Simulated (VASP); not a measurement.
A run of VASP 6.6.1 is set up as follows.

File POSCAR:

```
LaFeO2
1.0
    4.0840360000     -0.0116550000      0.0106190000
   -0.0116550000      4.0627950000      0.0134520000
    0.0092450000      0.0117120000      3.5327050000
La Fe O
1 1 2
Direct
    0.4922570000      0.4645650000      0.5532900000
    0.0021420000      0.9814860000      0.0503520000
    0.5274450000      0.9779630000      0.9844520000
    0.0456950000      0.4771110000      0.0256460000
```

Contents of INCAR.step1:

```
SYSTEM = LaFeO2
PREC     = Accurate       ! precision mode
ENCUT    = 520            ! plane-wave cutoff, eV
ISMEAR   = -1             ! smearing method
SIGMA    = 0.1            ! smearing width, eV
LREAL    = .False.        ! projectors in reciprocal space
LASPH    = .True.         ! aspherical terms in the spheres
NELM     = 150            ! most SCF steps
LMAXMIX  = 6              ! l up to which the mixer works
LDAU     = .True.         ! DFT+U
LDAUTYPE = 1            
LDAUL    = -1 2 -1        ! shell
LDAUU    = 0 2.59 0       ! U, eV
LDAUJ    = 0 0.56 0     
NBANDS   = 24             ! bands
GGA      = PE             ! functional
ALGO     = Normal         ! electronic algorithm
EDIFF    = 1E-4           ! SCF threshold, eV
LWAVE    = .True.         ! write WAVECAR
LCHARG   = .False.        ! write CHGCAR
```

File INCAR.step2:

```
SYSTEM = LaFeO2
PREC     = Accurate       ! precision mode
ENCUT    = 520            ! plane-wave cutoff, eV
EDIFF    = 1E-6           ! SCF threshold, eV
ISMEAR   = -1             ! smearing method
SIGMA    = 0.1            ! smearing width, eV
LREAL    = .False.        ! projectors in reciprocal space
LASPH    = .True.         ! aspherical terms in the spheres
NELM     = 150            ! most SCF steps
ALGO     = Normal         ! electronic algorithm
ISIF     = 2              ! what is computed and relaxed
LWAVE    = .False.        ! write WAVECAR
LCHARG   = .False.        ! write CHGCAR
LMAXMIX  = 6              ! l up to which the mixer works
LDAU     = .True.         ! DFT+U
LDAUTYPE = 1            
LDAUL    = -1 2 -1        ! shell
LDAUU    = 0 2.59 0       ! U, eV
LDAUJ    = 0 0.56 0     
LDAUPRINT= 1            
METAGGA  = R2SCAN         ! meta-GGA
LMIXTAU  = .True.       
NBANDS   = 24             ! bands
ISTART   = 1
```

Contents of KPOINTS:

```
Automatic mesh
0
Gamma
  5 5 5
  0 0 0
```

Potentials or basis: VASP PAW PBE potentials, release 64 (La, Fe, O).

The run is started by

```console
$ cat potpaw_PBE.64/La/POTCAR potpaw_PBE.64/Fe/POTCAR potpaw_PBE.64/O/POTCAR > POTCAR
$ cp INCAR.step1 INCAR
$ mpirun -np 1 vasp_std > vasp.out
$ cp INCAR.step2 INCAR
$ mpirun -np 1 vasp_std > vasp.out
```

Task: Predict the pressure.

Result: -13.5 GPa.

Task: What does it give for the largest force?

Result: 1.207 eV/Å.

Stress tensor (GPa, compression positive):
```
-13.28   0.67  -0.25
  0.67 -14.80  -0.65
 -0.25  -0.65 -12.38
```

Caveat: the PAW data sets were made with another functional, which shifts forces and pressure a little; spin-orbit coupling is left out, which moves the levels of the heavy elements; an odd number of electrons without spin polarisation forces a metal; a magnetic or distorted state may lie lower; the run has no spin polarisation; U without spin polarisation on a metal has little footing. Spin polarisation is off, so any magnetic state and its effect on volume and gap are missing.

Time and hardware: the r2SCAN+U single point behind this (4 atoms in its input) took 6.2 min of wall time on one MPI rank of AMD EPYC 9R14 (Zen 4). The host was shared, so the time is rough.
